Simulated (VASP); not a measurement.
# HgTe (P1) in VASP: a series of runs

The runs below take HgTe through single point, with PBEsol.

All numbers are computed with VASP 6.6.1; they aren't measurements. Logs are shortened: lines on timing, memory, paths and dates and some standing lists are left out, and cuts for length are marked.

### 1 The cell of the first run

The typed cell holds 4 atoms: a = 4.580 Å, b = 4.580 Å, c = 5.798 Å, α = 90.00°, β = 90.00°, γ = 98.40°.

### 2 Single point, PBEsol

INCAR reads:

```
SYSTEM = HgTe
ALGO = Normal ; EDIFF = 1E-7
ENCUT = 520 ; GGA = PS
ISIF = 2 ; ISMEAR = 0
LASPH = .True. ; LCHARG = .False.
LREAL = .False. ; LWAVE = .False.
NBANDS = 26 ; NELM = 80
PREC = Accurate ; SIGMA = 0.01
```

KPOINTS reads:

```
k-points
0
Gamma
  4 4 4
  0 0 0
```

POSCAR reads:

```
HgTe
1.0
    2.9925180000     -3.4669290000      0.0000000000
    2.9925180000      3.4669290000      0.0000000000
    0.0000000000      0.0000000000      5.7981570000
Hg Te
2 2
Direct
    0.6498880000      0.3522110000      0.2496230000
    0.3403010000      0.6576590000      0.7548350000
    0.2171920000      0.7869520000      0.2560250000
    0.7922270000      0.2265680000      0.7529870000
```

Potentials or basis: VASP PAW PBE potentials, release 64 (Hg, Te).

Launch:

```bash
$ cat potpaw_PBE.64/Hg/POTCAR potpaw_PBE.64/Te/POTCAR > POTCAR
$ mpirun -np 1 vasp_std > vasp.out
```

OUTCAR:

```text
SYSTEM = HgTe
   EDIFF = 1E-7
   ENCUT = 520
   GGA = PS
   ISIF = 2
   ISMEAR = 0
   LASPH = .True.
   LREAL = .False.
   NELM = 80
   PREC = Accurate

 ion  position               nearest neighbor table
   1  0.650  0.352  0.250-   3 3.01   3 3.02   4 3.03   3 3.03   4 3.06   2 3.57   2 3.62
   2  0.340  0.658  0.755-   4 2.96   3 3.02   3 3.03   4 3.06   4 3.08   1 3.57   1 3.62
   3  0.217  0.787  0.256-   1 3.01   2 3.02   1 3.02   1 3.03   2 3.03
   4  0.792  0.227  0.753-   2 2.96   1 3.03   2 3.06   1 3.06   2 3.08

  LATTYP: Found a base centered orthorhombic cell.
 ALAT       =     5.9850360000
 B/A-ratio  =     1.1585323798
 C/A-ratio  =     0.9687756264

  Lattice vectors:

 A1 = (   2.9925180000,  -3.4669290000,   0.0000000000)
 A2 = (   2.9925180000,   3.4669290000,   0.0000000000)
 A3 = (   0.0000000000,   0.0000000000,   5.7981570000)

Analysis of symmetry for initial positions (statically):
=====================================================================
 Subroutine PRICEL returns:
 Original cell was already a primitive cell.

 Routine SETGRP: Setting up the symmetry group for a
 base centered orthorhombic supercell.

 Subroutine GETGRP returns: Found  1 space group operations
 (whereof  1 operations were pure point group operations)
 out of a pool of  8 trial point group operations.

The static configuration has the point symmetry C_1 .

Analysis of symmetry for dynamics (positions and initial velocities):
=====================================================================
 Subroutine PRICEL returns:
 Original cell was already a primitive cell.

 Routine SETGRP: Setting up the symmetry group for a
 base centered orthorhombic supercell.

 Subroutine GETGRP returns: Found  1 space group operations
 (whereof  1 operations were pure point group operations)
 out of a pool of  8 trial point group operations.

The dynamic configuration has the point symmetry C_1 .

 Subroutine INISYM returns: Found  1 space group operations
 (whereof  1 operations are pure point group operations),
 and found     1 'primitive' translations

----------------------------------------------------------------------------------------

                                     Primitive cell

  volume of cell :     120.3100

  direct lattice vectors                    reciprocal lattice vectors
     2.992518000 -3.466929000  0.000000000     0.167083373 -0.144219856  0.000000000
     2.992518000  3.466929000  0.000000000     0.167083373  0.144219856  0.000000000
     0.000000000  0.000000000  5.798157000     0.000000000  0.000000000  0.172468596
[... 85 lines left out ...]
   LASPH  =      T    aspherical Exc in radial PAW
   ENCUT  =  520.0 eV  38.22 Ry    6.18 a.u.   8.52  8.52 10.78*2*pi/ulx,y,z
   NELM   =     80;   NELMIN=  2; NELMDL= -5     # of ELM steps
   EDIFF  = 0.1E-06   stopping-criterion for ELM
   LREAL  =      F    real-space projection
   EDIFFG = 0.1E-05   stopping-criterion for IOM
   NSW    =      0    number of steps for IOM
   IBRION =     -1    ionic relax: 0-MD 1-quasi-New 2-CG
   NFREE  =      0    steps in history (QN), initial steepest desc. (CG)
   ISIF   =      2    stress and relaxation
   ISYM   =      2    0-nonsym 1-usesym 2-fastsym
   POTIM  = 0.5000    time-step for ionic-motion
   TEBEG  =    0.0;   TEEND  =   0.0 temperature during run
   PSTRESS=    0.0 pullay stress
   NELECT =      36.0000    total number of electrons
   NUPDOWN=      -1.0000    fix difference up-down
   EMIN   =  10.00;   EMAX   =-10.00  energy-range for DOS
   EFERMI =   0.00;   METHOD = LEGACY
   ISMEAR =     0;   SIGMA  =   0.01  broadening in eV -4-tet -1-fermi 0-gaus
   EFERMI_NEDOS =   21; number of points for ismear=-14 and -15
   IALGO  =     38    algorithm
   IMIX   =      4    mixing-type and parameters
     AMIX     =   0.40;   BMIX     =  1.00
     AMIX_MAG =   1.60;   BMIX_MAG =  1.00
  volume/ion in A,a.u.               =      30.08       202.97
  Fermi-wavevector in a.u.,A,eV,Ry     =   1.094986  2.069223 16.313299  1.198994
  Thomas-Fermi vector in A             =   2.231301
   LORBIT       =      0    0 simple, 1 ext, 2 COOP (PROOUT), +10 PAW based schemes
   GGA     = PS    functional components
   LHFCALC =     F    Hartree Fock is set to
   AEXX    =    0.0000 exact exchange contribution
   IVDW    =     0    specifies the selected vdW correction
   LEPSILON=     F    determine dielectric tensor
   LRPA    =     F    only Hartree local field effects (RPA)
 non-spin polarized calculation
 Gauss-broadening in eV      SIGMA  =   0.01
  energy-cutoff  :      520.00
  volume of cell :      120.31
 maximum number of plane-waves:      3256
 NGX is ok and might be reduce to    36
   NGX = 17   NGY = 17   NGZ = 21

 number of electron      35.9999997 magnetization

 Free energy of the ion-electron system (eV)
  ---------------------------------------------------
  ext. energy  EPLUGINS =         0.00000000
  ---------------------------------------------------
  free energy    TOTEN  =        -8.18102401 eV

  energy without entropy =       -8.18102401  energy(sigma->0) =       -8.18102401

 E-fermi :   3.7095     XC(G=0):  -9.7456

 val. band max:        3.6669048573   @ k =  -0.2500   0.0000   0.2500
 cond. band min:       3.7518875427   @ k =   0.2500   0.0000   0.0000
 fundamental gap:      0.0849826854
 Fermi energy:         3.7094817983

 k-point     1 :       0.0000    0.0000    0.0000
  band No.  band energies     occupation
      1      -8.1200      2.00000
      2      -7.0075      2.00000
      3      -3.1024      2.00000
      4      -3.0050      2.00000
      5      -2.9914      2.00000
      6      -2.9333      2.00000
[... 685 lines left out ...]
     25      10.0856      0.00000
     26      11.5911      0.00000

 [... further k-points ...]
[... 5 lines left out ...]
  --------------------------------------------------------------------------------------
  -------------------------------------------------------------------------------------
  Total       -2.3282532     -1.5602804     -2.6981176     -0.0276848     -0.0302663      0.0000189
  in kB      -31.0055265    -20.7783730    -35.9310381     -0.3686801     -0.4030581      0.0002520
  external PRESSURE =     -29.2383125 kB  Pullay stress =       0.0000000 kB

 VOLUME and BASIS-vectors are now :
 -----------------------------------------------------------------------------
  energy-cutoff  :      520.00
  volume of cell :      120.31
      direct lattice vectors                 reciprocal lattice vectors
     2.992518000 -3.466929000  0.000000000     0.167083373 -0.144219856  0.000000000
     2.992518000  3.466929000  0.000000000     0.167083373  0.144219856  0.000000000
     0.000000000  0.000000000  5.798157000     0.000000000  0.000000000  0.172468596

 POSITION                                       TOTAL-FORCE (eV/Angst)
 -----------------------------------------------------------------------------------
      2.99880     -1.03203      1.44735         0.002879     -0.034846      0.027729
      2.98641      1.10026      4.37665         0.120665     -0.029194      0.000548
      3.00492      1.97532      1.48447         0.062621     -0.069714     -0.027517
      3.04876     -1.96110      4.36594        -0.186166      0.133753     -0.000759
 -----------------------------------------------------------------------------------
    total drift:                               -0.000089     -0.000153      0.000009

  FREE ENERGIE OF THE ION-ELECTRON SYSTEM (eV)
  ---------------------------------------------------
  free  energy   TOTEN  =        -8.1810240126 eV

  energy  without entropy=       -8.1810240126  energy(sigma->0) =       -8.18102401
```

OSZICAR:

```text
N       E                     dE             d eps       ncg     rms          rms(c)
DAV:   1     0.230543170635E+03    0.23054E+03   -0.15892E+04  1872   0.122E+03
DAV:   2     0.279217069105E+01   -0.22775E+03   -0.21868E+03  2008   0.284E+02
DAV:   3    -0.849616899728E+01   -0.11288E+02   -0.11125E+02  2212   0.629E+01
[... 10 lines left out ...]
DAV:  14    -0.818102502532E+01   -0.67956E-06   -0.13677E-06  1912   0.702E-03    0.323E-02
DAV:  15    -0.818102491526E+01    0.11005E-06   -0.89775E-06  1900   0.240E-02    0.308E-02
DAV:  16    -0.818102530434E+01   -0.38908E-06   -0.18397E-06  2014   0.572E-03    0.547E-02
DAV:  17    -0.818102429245E+01    0.10119E-05   -0.10849E-06  1896   0.774E-03    0.331E-02
DAV:  18    -0.818102401007E+01    0.28237E-06   -0.96383E-07  1952   0.580E-03    0.123E-02
DAV:  19    -0.818102401256E+01   -0.24829E-08   -0.19659E-07  1214   0.262E-03
   1 F= -.81810240E+01 E0= -.81810240E+01  d E =-.513109E-11
```

stdout:

```text
POSCAR found type information on POSCAR HgTe
 POSCAR found :  2 types and       4 ions
 scaLAPACK will be used
 -----------------------------------------------------------------------------
|                                                                             |
|                                                                             |
|     You enforced a specific xc type in the INCAR file but a different       |
|     I HOPE YOU KNOW WHAT YOU ARE DOING!                                     |
|                                                                             |
 -----------------------------------------------------------------------------

 LDA part: xc-table for (Slater+PW92), standard interpolation
 POSCAR, INCAR and KPOINTS ok, starting setup
 FFT: planning ... GRIDC
 FFT: planning ... GRID_SOFT
 FFT: planning ... GRID
 WAVECAR not read
 entering main loop
```

Run time: 2.3 min. Hardware: 1 thread of Intel Xeon 6975P-C (Granite Rapids), shared host; peak memory 0.29 GiB.

Results:

* Free energy: -8.1810 eV
* Pressure: -2.9 GPa
* Largest force: 0.229 eV/Å
* Band gap on the k mesh: zero (bands 18 and 19 overlap by 1.99 eV)

Forces in eV/Å, atoms in the order of the input:
```
Hg   0.003 -0.035  0.028
Hg   0.121 -0.029  0.001
Te   0.063 -0.070 -0.028
Te  -0.186  0.134 -0.001
```

Stress tensor (GPa, compression positive):
```
-3.10 -0.04  0.00
-0.04 -2.08 -0.04
 0.00 -0.04 -3.59
```

Caveat: the PAW data sets were made with another functional, which shifts forces and pressure a little; spin-orbit coupling is left out, which moves the levels of the heavy elements.

### 3 Single point, PBEsol

INCAR reads:

```
PREC = Accurate
ENCUT = 520
EDIFF = 1E-6
ISMEAR = 0
SIGMA = 0.005
LREAL = False
LASPH = True
NELM = 80
ALGO = Normal
ISIF = 2
LWAVE = False
LCHARG = False
GGA = PS
NBANDS = 26
```

KPOINTS reads:

```
regular mesh
0
Gamma
  4 4 4
```

POSCAR is that of step 2.

Potentials or basis: VASP PAW PBE potentials, release 64 (Hg, Te).

Launch:

```bash
$ cat potpaw_PBE.64/Hg/POTCAR potpaw_PBE.64/Te/POTCAR > POTCAR
$ mpirun -np 1 vasp_std > vasp.out
```

OUTCAR:

```text
PREC = Accurate
   ENCUT = 520
   EDIFF = 1E-6
   ISMEAR = 0
   LREAL = False
   LASPH = True
   NELM = 80
   ISIF = 2
   GGA = PS

 ion  position               nearest neighbor table
   1  0.650  0.352  0.250-   3 3.01   3 3.02   4 3.03   3 3.03   4 3.06   2 3.57   2 3.62
   2  0.340  0.658  0.755-   4 2.96   3 3.02   3 3.03   4 3.06   4 3.08   1 3.57   1 3.62
   3  0.217  0.787  0.256-   1 3.01   2 3.02   1 3.02   1 3.03   2 3.03
   4  0.792  0.227  0.753-   2 2.96   1 3.03   2 3.06   1 3.06   2 3.08

  LATTYP: Found a base centered orthorhombic cell.
 ALAT       =     5.9850360000
 B/A-ratio  =     1.1585323798
 C/A-ratio  =     0.9687756264

  Lattice vectors:

 A1 = (   2.9925180000,  -3.4669290000,   0.0000000000)
 A2 = (   2.9925180000,   3.4669290000,   0.0000000000)
 A3 = (   0.0000000000,   0.0000000000,   5.7981570000)

Analysis of symmetry for initial positions (statically):
=====================================================================
 Subroutine PRICEL returns:
[... 168 lines left out ...]
 Free energy of the ion-electron system (eV)
  ---------------------------------------------------
  ext. energy  EPLUGINS =         0.00000000
  ---------------------------------------------------
  free energy    TOTEN  =        -8.18102434 eV

  energy without entropy =       -8.18102434  energy(sigma->0) =       -8.18102434

 E-fermi :   3.6921     XC(G=0):  -9.7456

 val. band max:        3.6669679905   @ k =  -0.2500   0.0000   0.2500
 cond. band min:       3.7519480964   @ k =   0.2500   0.0000   0.0000
 fundamental gap:      0.0849801059
 Fermi energy:         3.6921121847

 k-point     1 :       0.0000    0.0000    0.0000
  band No.  band energies     occupation
      1      -8.1200      2.00000
      2      -7.0075      2.00000
      3      -3.1021      2.00000
      4      -3.0048      2.00000
      5      -2.9911      2.00000
      6      -2.9330      2.00000
[... 685 lines left out ...]
     25      10.0857      0.00000
     26      11.5975      0.00000

 [... further k-points ...]
[... 5 lines left out ...]
  --------------------------------------------------------------------------------------
  -------------------------------------------------------------------------------------
  Total       -2.3335662     -1.5678798     -2.7047854     -0.0277247     -0.0302632      0.0000195
  in kB      -31.0762798    -20.8795747    -36.0198339     -0.3692122     -0.4030175      0.0002598
  external PRESSURE =     -29.3252295 kB  Pullay stress =       0.0000000 kB

 VOLUME and BASIS-vectors are now :
 -----------------------------------------------------------------------------
  energy-cutoff  :      520.00
  volume of cell :      120.31
      direct lattice vectors                 reciprocal lattice vectors
     2.992518000 -3.466929000  0.000000000     0.167083373 -0.144219856  0.000000000
     2.992518000  3.466929000  0.000000000     0.167083373  0.144219856  0.000000000
     0.000000000  0.000000000  5.798157000     0.000000000  0.000000000  0.172468596

 POSITION                                       TOTAL-FORCE (eV/Angst)
 -----------------------------------------------------------------------------------
      2.99880     -1.03203      1.44735         0.002876     -0.034907      0.027730
      2.98641      1.10026      4.37665         0.120663     -0.029118      0.000548
      3.00492      1.97532      1.48447         0.062619     -0.069738     -0.027519
      3.04876     -1.96110      4.36594        -0.186159      0.133763     -0.000759
 -----------------------------------------------------------------------------------
    total drift:                               -0.000077     -0.000159      0.000017

  FREE ENERGIE OF THE ION-ELECTRON SYSTEM (eV)
  ---------------------------------------------------
  free  energy   TOTEN  =        -8.1810243447 eV

  energy  without entropy=       -8.1810243447  energy(sigma->0) =       -8.18102434
```

OSZICAR:

```text
N       E                     dE             d eps       ncg     rms          rms(c)
DAV:   1     0.230543326997E+03    0.23054E+03   -0.15892E+04  1872   0.122E+03
DAV:   2     0.279217069103E+01   -0.22775E+03   -0.21871E+03  2008   0.284E+02
DAV:   3    -0.849616899726E+01   -0.11288E+02   -0.11125E+02  2212   0.629E+01
DAV:   4    -0.862558912600E+01   -0.12942E+00   -0.12929E+00  2290   0.599E+00
DAV:   5    -0.862701019969E+01   -0.14211E-02   -0.14210E-02  2138   0.624E-01    0.956E+00
DAV:   6    -0.819323503317E+01    0.43378E+00   -0.10632E+00  2000   0.103E+01    0.757E+00
DAV:   7    -0.818544799737E+01    0.77870E-02   -0.24015E-01  2040   0.252E+00    0.285E+00
DAV:   8    -0.818155003886E+01    0.38980E-02   -0.25515E-02  1952   0.148E+00    0.539E-01
DAV:   9    -0.818103133374E+01    0.51871E-03   -0.35803E-03  2074   0.554E-01    0.775E-02
DAV:  10    -0.818101696436E+01    0.14369E-04   -0.25104E-04  1970   0.153E-01    0.443E-02
DAV:  11    -0.818103322003E+01   -0.16256E-04   -0.10362E-04  2044   0.776E-02    0.438E-02
DAV:  12    -0.818102402713E+01    0.91929E-05   -0.33940E-05  1938   0.532E-02    0.201E-02
DAV:  13    -0.818102434469E+01   -0.31756E-06   -0.26899E-06  1854   0.774E-03
   1 F= -.81810243E+01 E0= -.81810243E+01  d E =-.916833E-15
```

Run time: 90 s. Hardware: 1 thread of Intel Xeon 6975P-C (Granite Rapids), shared host; peak memory 0.29 GiB.

Results:

| Quantity | Value |
| --- | --- |
| Free energy | -8.1810 eV |
| Pressure | -2.9 GPa |
| Largest force | 0.229 eV/Å |
| Band gap on the k mesh | zero (bands 18 and 19 overlap by 1.99 eV) |

Forces in eV/Å, atoms in the order of the input:
```
Hg   0.003 -0.035  0.028
Hg   0.121 -0.029  0.001
Te   0.063 -0.070 -0.028
Te  -0.186  0.134 -0.001
```

Stress tensor (GPa, compression positive):
```
-3.11 -0.04  0.00
-0.04 -2.09 -0.04
 0.00 -0.04 -3.60
```

Caveat: the PAW data sets were made with another functional, which shifts forces and pressure a little; spin-orbit coupling is left out, which moves the levels of the heavy elements.
